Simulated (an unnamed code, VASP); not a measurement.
## TiTe in VASP and in the unnamed code

INCAR

```
ALGO     = Normal         # electronic algorithm
EDIFF    = 1E-6           # SCF threshold, eV
ENCUT    = 500            # plane-wave cutoff, eV
GGA      = PE             # functional
GGA_COMPAT= False        
ISIF     = 2              # what is computed and relaxed
ISMEAR   = 1              # smearing method
LASPH    = True           # aspherical terms in the spheres
LCHARG   = True           # write CHGCAR
LELF     = True           # ELF
LREAL    = False          # projectors in reciprocal space
LVHAR    = True         
LWAVE    = False          # write WAVECAR
NBANDS   = 16             # bands
NELM     = 120            # most SCF steps
PREC     = Accurate       # precision mode
SIGMA    = 0.04           # smearing width, eV
```

KPOINTS

```
k-points
0
Gamma
  8 8 8
```

Contents of POSCAR:

```
TiTe
1.0
    0.0000000000      2.8920040000      2.8920040000
    2.8920040000      0.0000000000      2.8920040000
    2.8920040000      2.8920040000      0.0000000000
Te Ti
1 1
Direct
    0.0000000000      0.0000000000      0.0000000000
    0.5000000000      0.5000000000      0.5000000000
```

Input for the unnamed code:

```yaml
crystal:
  lattice:
    - [0.0, 2.892004, 2.892004]
    - [2.892004, 0.0, 2.892004]
    - [2.892004, 2.892004, 0.0]
  atoms:
    - { symbol: Te, position: [0.0, 0.0, 0.0] }
    - { symbol: Ti, position: [0.5, 0.5, 0.5] }
  symmetry: { tolerance: 0.0003 }
kpoints:
  mp_grid: { grid: [8, 8, 8], shift: [0, 0, 0] }
  band_path:
    path:
      - [0.0, 0.0, 0.0]
      - [0.5, 0.0, 0.5]
      - [0.625, 0.25, 0.625]
      - [0.375, 0.375, 0.75]
      - [0.0, 0.0, 0.0]
      - [0.5, 0.5, 0.5]
      - [0.5, 0.25, 0.75]
      - [0.5, 0.0, 0.5]
    npoints: 8
magnetization:
  spin_polarized: false
scf:
  occupations: { method: methfessel_paxton, width: 0.04 }
  lower_state_search: "off"
  max_iter: 200
hamiltonian:
  pseudopotentials: { kind: paw }
  xc: pbe
basis:
  ecutwfc: 420
  fft_grid_basis: typed
output:
  forces: true
  stress: true
  eigenvalues: true
  bader: true
  populations: true
  elf: true
  write_potential: true
  volumetric_format: npy
  dos:
    e_range: [-12, 8]
    de: 0.05
    projected: { site_lists: { Te: [Te], Ti: [Ti] } }
checkpoint:
  read: saved_state
```

Alike in both runs: task single point; functional PBE; k mesh 8 × 8 × 8; occupations methfessel-paxton of order 1, width 0.04 eV; no spin polarisation.

|  | VASP | unnamed code |
| --- | --- | --- |
| version | VASP 6.6.1 | unnamed code |
| potentials or method | VASP PAW PBE potentials, release 64 (Te, Ti_sv), cutoff 500 eV | PAW plane waves |
| valence electrons in the cell | 18 | 28 |

|  | VASP | unnamed code | unnamed code less VASP |
| --- | --- | --- | --- |
| pressure (GPa) | -4.7 | -4.7 | -0.02 |

The functional is the same, so the differences come from potentials, cutoffs and numerics. VASP's potentials hold 18 valence electrons a cell and the unnamed code's 28, so a difference there can come from the potentials and not from the codes.

Neither program's run includes spin-orbit coupling.
